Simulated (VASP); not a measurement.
Write the native input for VASP 6.6.1 that does the following.

| Item | Value |
| --- | --- |
| Task | single point |
| Functional | r2SCAN |
| Potentials or basis | VASP PAW PBE potentials, release 64 (Sb_d_GW) |
| Cutoff | 550 eV |
| k mesh | 8 × 8 × 8 |
| Occupations | fermi-dirac, width 0.05 eV |
| Spin | no spin polarisation |
| Dipole correction | no |
| Further INCAR settings | ALGO = Normal; EDIFF = 1e-06; NBANDS = 22 |

Crystal: Sb.

```xyz
2
Lattice="2.1542 1.2437 3.7580 -2.1542 1.2437 3.7580 0.0000 -2.4875 3.7580" Properties=species:S:1:pos:R:3 pbc="T T T"
Sb    0.0000    0.0000    8.6416
Sb    0.0000    0.0000    2.6324
```

These files were run (other wordings do the same):

POSCAR

```
Sb
1.0
    2.1542000000      1.2437279499      3.7580000000
   -2.1542000000      1.2437279499      3.7580000000
    0.0000000000     -2.4874558998      3.7580000000
Sb
2
Direct
    0.7665100000      0.7665100000      0.7665100000
    0.2334900000      0.2334900000      0.2334900000
```

INCAR.step1

```
SYSTEM = Sb
PREC = Accurate ; ENCUT = 550
ISMEAR = -1 ; SIGMA = 0.05
LREAL = .FALSE. ; LASPH = .TRUE.
NELM = 120 ; NBANDS = 22
GGA = PE ; ALGO = Normal
EDIFF = 1E-5 ; LWAVE = .TRUE.
LCHARG = .FALSE. ; GGA_COMPAT = .FALSE.
```

INCAR.step2

```
SYSTEM = Sb
PREC = Accurate ; ENCUT = 550
EDIFF = 1E-6 ; ISMEAR = -1
SIGMA = 0.05 ; LREAL = .FALSE.
LASPH = .TRUE. ; NELM = 120
ALGO = Normal ; ISIF = 2
LWAVE = .FALSE. ; LCHARG = .FALSE.
METAGGA = R2SCAN ; LMIXTAU = .TRUE.
NBANDS = 22 ; ISTART = 1
GGA_COMPAT = .FALSE.
```

KPOINTS

```
regular mesh
0
G
  8 8 8
  0 0 0
```

Potentials or basis: VASP PAW PBE potentials, release 64 (Sb_d_GW).

Run with:

```sh
$ cat potpaw_PBE.64/Sb_d_GW/POTCAR > POTCAR
$ cp INCAR.step1 INCAR
$ mpirun -np 1 vasp_std > vasp.out
$ cp INCAR.step2 INCAR
$ mpirun -np 1 vasp_std > vasp.out
```

Results of the run:

| Quantity | Value |
| --- | --- |
| Pressure | 1.6 GPa |
| Largest force | 0.007 eV/Å |
| Band gap on the k mesh | zero (bands 15 and 16 overlap by 0.22 eV) |

Caveat: the PAW data sets were made with another functional, which shifts forces and pressure a little; spin-orbit coupling is left out, which moves the levels of the heavy elements.

Wall time 5.3 min on 1 thread of Intel(R) Xeon(R) Platinum 8259CL CPU @ 2.50GHz (Skylake/Cascade Lake), on a shared host, peak memory 0.27 GiB.
